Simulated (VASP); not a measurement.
# TiTe (F-43m) in VASP: single point with PBE+U

Aim: the single point of TiTe with PBE+U.

All numbers are computed with VASP 6.6.1; they aren't measurements. Logs are shortened: lines on timing, memory, paths and dates and some standing lists are left out, and cuts for length are marked.

## 1. The cell of the first run

The structure is cubic, space group F-43m (No. 216). The conventional cell has a = 6.364 Å, b = 6.364 Å, c = 6.364 Å, α = 90.00°, β = 90.00°, γ = 90.00°. Ti (site symmetry -43m) has 4 Te at 2.76 Å within 3.6 Å. Within 3.6 Å of Te (site symmetry -43m) lie 4 Ti at 2.76 Å.

## 2. Single point, PBE+U, collinear spin, ferromagnetic start

Input file INCAR:

```
SYSTEM = TiTe
PREC     = Accurate       ! precision mode
ENCUT    = 500            ! plane-wave cutoff, eV
EDIFF    = 1E-6           ! SCF threshold, eV
ISMEAR   = 0              ! smearing method
SIGMA    = 0.0638         ! smearing width, eV
LREAL    = .FALSE.        ! projectors in reciprocal space
LASPH    = .TRUE.         ! aspherical terms in the spheres
NELM     = 200            ! most SCF steps
ALGO     = Normal         ! electronic algorithm
ISIF     = 2              ! what is computed and relaxed
LWAVE    = .FALSE.        ! write WAVECAR
LCHARG   = .TRUE.         ! write CHGCAR
ISPIN    = 2              ! spin polarisation
MAGMOM   = 2 0            ! initial moments
LORBIT   = 11             ! projections on sites
LMAXMIX  = 4              ! l up to which the mixer works
LDAU     = .TRUE.         ! DFT+U
LDAUTYPE = 2            
LDAUL    = 2 -1           ! shell
LDAUU    = 6.27 0         ! U, eV
LDAUJ    = 0 0          
LDAUPRINT= 1            
GGA      = PE             ! functional
LELF     = .TRUE.         ! ELF
LVHAR    = .TRUE.       
NBANDS   = 20             ! bands
GGA_COMPAT= .FALSE.
```

Input file KPOINTS:

```
regular mesh
0
G
  6 6 6
  0 0 0
```

Input file POSCAR:

```
TiTe
1.0
    0.0000000000      3.1822459200      3.1822459200
    3.1822459200      0.0000000000      3.1822459200
    3.1822459200      3.1822459200      0.0000000000
Ti Te
1 1
Direct
    0.0000000000      0.0000000000      0.0000000000
    0.2500000000      0.2500000000      0.2500000000
```

Potentials or basis: VASP PAW PBE potentials, release 64 (Ti_sv, Te).

Started as:

```console
> cat potpaw_PBE.64/Ti_sv/POTCAR potpaw_PBE.64/Te/POTCAR > POTCAR
> mpirun -np 1 vasp_std > vasp.out
```

OUTCAR:

```text
SYSTEM = TiTe
   PREC = Accurate
   ENCUT = 500
   EDIFF = 1E-6
   ISMEAR = 0
   LREAL = .FALSE.
   LASPH = .TRUE.
   NELM = 200
   ISIF = 2
   ISPIN = 2
   LORBIT = 11
   GGA = PE

 ion  position               nearest neighbor table
   1  0.000  0.000  0.000-   2 2.76   2 2.76   2 2.76   2 2.76
   2  0.250  0.250  0.250-   1 2.76   1 2.76   1 2.76   1 2.76

  LATTYP: Found a face centered cubic cell.
 ALAT       =     6.3644918400

  Lattice vectors:

 A1 = (   0.0000000000,   3.1822459200,   3.1822459200)
 A2 = (   3.1822459200,   0.0000000000,   3.1822459200)
 A3 = (   3.1822459200,   3.1822459200,   0.0000000000)

Analysis of symmetry for initial positions (statically):
=====================================================================
 Subroutine PRICEL returns:
 Original cell was already a primitive cell.

 Routine SETGRP: Setting up the symmetry group for a
 face centered cubic supercell.

 Subroutine GETGRP returns: Found 24 space group operations
 (whereof 24 operations were pure point group operations)
 out of a pool of 48 trial point group operations.

The static configuration has the point symmetry T_d .

Analysis of symmetry for dynamics (positions and initial velocities):
=====================================================================
 Subroutine PRICEL returns:
 Original cell was already a primitive cell.

 Routine SETGRP: Setting up the symmetry group for a
 face centered cubic supercell.

 Subroutine GETGRP returns: Found 24 space group operations
 (whereof 24 operations were pure point group operations)
 out of a pool of 48 trial point group operations.

The dynamic configuration has the point symmetry T_d .

Analysis of structural, dynamic, and magnetic symmetry:
=====================================================================
 Subroutine PRICEL returns:
 Original cell was already a primitive cell.

 Routine SETGRP: Setting up the symmetry group for a
 face centered cubic supercell.

 Subroutine GETGRP returns: Found 24 space group operations
 (whereof 24 operations were pure point group operations)
 out of a pool of 48 trial point group operations.

The overall configuration has the point symmetry T_d .

 Subroutine INISYM returns: Found 24 space group operations
 (whereof 24 operations are pure point group operations),
 and found     1 'primitive' translations

----------------------------------------------------------------------------------------

                                     Primitive cell

  volume of cell :      64.4512

  direct lattice vectors                    reciprocal lattice vectors
     0.000000000  3.182245920  3.182245920    -0.157121735  0.157121735  0.157121735
     3.182245920  0.000000000  3.182245920     0.157121735 -0.157121735  0.157121735
     3.182245920  3.182245920  0.000000000     0.157121735  0.157121735 -0.157121735

  length of vectors
     4.500375339  4.500375339  4.500375339     0.272142828  0.272142828  0.272142828

  position of ions in fractional coordinates (direct lattice)
     0.000000000  0.000000000  0.000000000
     0.250000000  0.250000000  0.250000000

  ion indices of the primitive-cell ions
   primitive index   ion index
                 1           1
                 2           2

----------------------------------------------------------------------------------------

 KPOINTS: regular mesh

Automatic generation of k-mesh.
 Grid dimensions read from file:
 generate k-points for:    6    6    6

[... 61 lines left out ...]
   ISYM   =      2    0-nonsym 1-usesym 2-fastsym
   POTIM  = 0.5000    time-step for ionic-motion
   TEBEG  =    0.0;   TEEND  =   0.0 temperature during run
   PSTRESS=    0.0 pullay stress
   NELECT =      18.0000    total number of electrons
   NUPDOWN=      -1.0000    fix difference up-down
   EMIN   =  10.00;   EMAX   =-10.00  energy-range for DOS
   EFERMI =   0.00;   METHOD = LEGACY
   ISMEAR =     0;   SIGMA  =   0.06  broadening in eV -4-tet -1-fermi 0-gaus
   EFERMI_NEDOS =   21; number of points for ismear=-14 and -15
   IALGO  =     38    algorithm
   IMIX   =      4    mixing-type and parameters
     AMIX     =   0.40;   BMIX     =  1.00
     AMIX_MAG =   1.60;   BMIX_MAG =  1.00
  volume/ion in A,a.u.               =      32.23       217.47
  Fermi-wavevector in a.u.,A,eV,Ry     =   1.070094  2.022184 15.580047  1.145101
  Thomas-Fermi vector in A             =   2.205794
   LORBIT       =     11    0 simple, 1 ext, 2 COOP (PROOUT), +10 PAW based schemes
 LDA+U is selected, type is set to LDAUTYPE =  2
   angular momentum for each species LDAUL =     2   -1
   U (eV)           for each species LDAUU =   6.3  0.0
   J (eV)           for each species LDAUJ =   0.0  0.0
   GGA     = PE    functional components
   LHFCALC =     F    Hartree Fock is set to
   AEXX    =    0.0000 exact exchange contribution
   IVDW    =     0    specifies the selected vdW correction
   LEPSILON=     F    determine dielectric tensor
   LRPA    =     F    only Hartree local field effects (RPA)
 spin polarized calculation
 Gauss-broadening in eV      SIGMA  =   0.06
  energy-cutoff  :      500.00
  volume of cell :       64.45
 maximum number of plane-waves:      1660
 NGX is ok and might be reduce to    36
   NGX = 17   NGY = 17   NGZ = 17

atom =   1  type =  1  l = 2

 onsite density matrix

spin component  1

  0.0553 -0.0000  0.0000 -0.0000 -0.0000
 -0.0000  0.0553  0.0000 -0.0000 -0.0000
  0.0000  0.0000  0.8350 -0.0000 -0.0000
 -0.0000 -0.0000 -0.0000  0.0553  0.0000
 -0.0000 -0.0000 -0.0000  0.0000  0.8350

spin component  2

  0.0392 -0.0000  0.0000 -0.0000 -0.0000
 -0.0000  0.0392  0.0000 -0.0000  0.0000
  0.0000  0.0000  0.0098 -0.0000 -0.0000
 -0.0000 -0.0000 -0.0000  0.0392  0.0000
 -0.0000  0.0000 -0.0000  0.0000  0.0098

 occupancies and eigenvectors

  o =  0.0098  v =  0.0000  0.0000  0.0000  0.0000  0.0000  0.0000 -0.0000  0.0241  0.0000  0.9997      0.0000  0.0000  0.0000  0.0000  0.0000  0.0000  0.0000  0.0000  0.0000  0.0000
  o =  0.0098  v =  0.0000  0.0000  0.0000  0.0000  0.0000  0.0000  0.0000 -0.9997 -0.0000  0.0241      0.0000  0.0000  0.0000  0.0000  0.0000  0.0000  0.0000  0.0000  0.0000  0.0000
  o =  0.0392  v =  0.0000  0.0000  0.0000  0.0000  0.0000  0.0000 -0.9990  0.0000  0.0449 -0.0000      0.0000  0.0000  0.0000  0.0000  0.0000  0.0000  0.0000  0.0000  0.0000  0.0000
  o =  0.0392  v =  0.0000  0.0000  0.0000  0.0000  0.0000  0.0000  0.0449 -0.0000  0.9990  0.0000      0.0000  0.0000  0.0000  0.0000  0.0000  0.0000  0.0000  0.0000  0.0000  0.0000
  o =  0.0392  v =  0.0000  0.0000  0.0000  0.0000  0.0000  1.0000  0.0000  0.0000  0.0000  0.0000      0.0000  0.0000  0.0000  0.0000  0.0000  0.0000  0.0000  0.0000  0.0000  0.0000
  o =  0.0553  v =  1.0000  0.0000  0.0000  0.0000  0.0000  0.0000  0.0000  0.0000  0.0000  0.0000      0.0000  0.0000  0.0000  0.0000  0.0000  0.0000  0.0000  0.0000  0.0000  0.0000
  o =  0.0553  v =  0.0000 -0.9824 -0.0000 -0.1870  0.0000  0.0000  0.0000  0.0000  0.0000  0.0000      0.0000  0.0000  0.0000  0.0000  0.0000  0.0000  0.0000  0.0000  0.0000  0.0000
  o =  0.0553  v =  0.0000  0.1870  0.0000 -0.9824  0.0000  0.0000  0.0000  0.0000  0.0000  0.0000      0.0000  0.0000  0.0000  0.0000  0.0000  0.0000  0.0000  0.0000  0.0000  0.0000
  o =  0.8350  v =  0.0000  0.0000 -0.9996  0.0000  0.0275  0.0000  0.0000  0.0000  0.0000  0.0000      0.0000  0.0000  0.0000  0.0000  0.0000  0.0000  0.0000  0.0000  0.0000  0.0000
  o =  0.8350  v =  0.0000  0.0000  0.0275  0.0000  0.9996  0.0000  0.0000  0.0000  0.0000  0.0000      0.0000  0.0000  0.0000  0.0000  0.0000  0.0000  0.0000  0.0000  0.0000  0.0000

 number of electron      18.0000001 magnetization       1.9998349

 Free energy of the ion-electron system (eV)
  ---------------------------------------------------
  ext. energy  EPLUGINS =         0.00000000
  ---------------------------------------------------
  free energy    TOTEN  =        -8.68916071 eV

  energy without entropy =       -8.68916071  energy(sigma->0) =       -8.68916071

 E-fermi :   4.2407     XC(G=0):  -8.5856

 val. band max:        3.8622902252   @ k =  -0.3333   0.3333   0.1667
 cond. band min:       5.4914788342   @ k =   0.5000   0.5000   0.0000
 fundamental gap:      1.6291886090
 Fermi energy:         4.2407095542

 spin component 1

 k-point     1 :       0.0000    0.0000    0.0000
  band No.  band energies     occupation
      1     -52.5462      1.00000
      2     -28.8654      1.00000
      3     -28.8654      1.00000
      4     -28.8653      1.00000
      5      -6.6722      1.00000
      6       2.8602      1.00000
[... 344 lines left out ...]
      6       0.6625      1.00000
[... 12 lines left out ...]
     19      16.1633      0.00000
     20      16.2471      0.00000
 Fermi energy:         4.2407095542

 spin component 2

 k-point     1 :       0.0000    0.0000    0.0000
  band No.  band energies     occupation
      1     -50.9432      1.00000
      2     -27.2653      1.00000
      3     -27.2653      1.00000
      4     -27.2652      1.00000
      5      -6.6144      1.00000
      6       3.0185      1.00000
[... 357 lines left out ...]
     19      16.4844      0.00000
     20      16.9242      0.00000

------------------------ aborting loop because EDIFF is reached ----------------------------------------

  FORCE on cell =-STRESS in cart. coord.  units (eV):
  Direction    XX          YY          ZZ          XY          YZ          ZX
  --------------------------------------------------------------------------------------
  -------------------------------------------------------------------------------------
  Total        3.6229683      3.6229683      3.6229683     -0.0000000     -0.0000000     -0.0000000
  in kB       90.0624821     90.0624821     90.0624821     -0.0000000     -0.0000000     -0.0000000
  external PRESSURE =      90.0624821 kB  Pullay stress =       0.0000000 kB

 VOLUME and BASIS-vectors are now :
 -----------------------------------------------------------------------------
  energy-cutoff  :      500.00
  volume of cell :       64.45
      direct lattice vectors                 reciprocal lattice vectors
     0.000000000  3.182245920  3.182245920    -0.157121735  0.157121735  0.157121735
     3.182245920  0.000000000  3.182245920     0.157121735 -0.157121735  0.157121735
     3.182245920  3.182245920  0.000000000     0.157121735  0.157121735 -0.157121735

 POSITION                                       TOTAL-FORCE (eV/Angst)
 -----------------------------------------------------------------------------------
      0.00000      0.00000      0.00000        -0.000000     -0.000000     -0.000000
      1.59112      1.59112      1.59112         0.000000      0.000000      0.000000
 -----------------------------------------------------------------------------------
    total drift:                                0.000000      0.000000      0.000000

  FREE ENERGIE OF THE ION-ELECTRON SYSTEM (eV)
  ---------------------------------------------------
  free  energy   TOTEN  =        -8.6891607140 eV

  energy  without entropy=       -8.6891607140  energy(sigma->0) =       -8.68916071

 total charge

# of ion       s       p       d       tot
------------------------------------------
    1        2.159   6.069   1.957  10.185
    2        1.335   2.243   0.019   3.597
--------------------------------------------------
tot          3.494   8.312   1.976  13.782

 magnetization (x)

# of ion       s       p       d       tot
------------------------------------------
    1        0.022   0.017   1.688   1.727
    2       -0.006  -0.036   0.013  -0.029
--------------------------------------------------
tot          0.016  -0.020   1.701   1.698
```

Run time: 2.6 min. Hardware: 1 thread of Intel Xeon 8259CL, shared host; peak memory 0.25 GiB.

What came out:

| Property | Result |
| --- | --- |
| Free energy | -8.6892 eV |
| Pressure | 9.0 GPa |
| Band gap on the k mesh | 1.63 eV, indirect (least direct gap 2.04 eV) |
| Net moment | 2.00 μB per cell |
| Site moments | Ti +1.73; Te -0.03 μB |
| Valence electrons inside the program's atomic spheres | Ti 10.19; Te 3.60 |

Levels at points of the mesh, in eV from the valence-band top:
Spin up:
```
           k point  band 6  band 7  band 8  band 9  band 10  band 11  band 12  band 13  band 14  band 15
(0.00, 0.00, 0.00)   -1.00   -1.00   -1.00   -0.91    -0.91     2.80     6.10     6.10     6.10     6.33
(0.50, 0.00, 0.00)   -3.33   -1.69   -1.69   -0.04    -0.04     3.07     4.48     4.48     4.86     7.18
(0.50, 0.50, 0.00)   -3.55   -1.36   -1.36   -0.73    -0.41     1.63     4.13     4.13     5.24     6.57
```
Spin down:
```
           k point  band 6  band 7  band 8  band 9  band 10  band 11
(0.00, 0.00, 0.00)   -0.84   -0.84   -0.84    3.12     4.99     4.99
(0.50, 0.00, 0.00)   -3.11   -0.87   -0.87    3.71     4.76     4.76
(0.50, 0.50, 0.00)   -2.96   -1.23   -1.23    2.02     3.66     4.98
```

Eigenvalues of the final occupation matrices:
```
    site  spin  trace               eigenvalues
site 1 d     1   1.84  0.06 0.06 0.06 0.83 0.83
site 1 d     2   0.14  0.01 0.01 0.04 0.04 0.04
```

Caveat: spin-orbit coupling is left out, which moves the levels of the heavy elements; the U is typed as a test and isn't derived for this compound. A k mesh can miss the band edges.
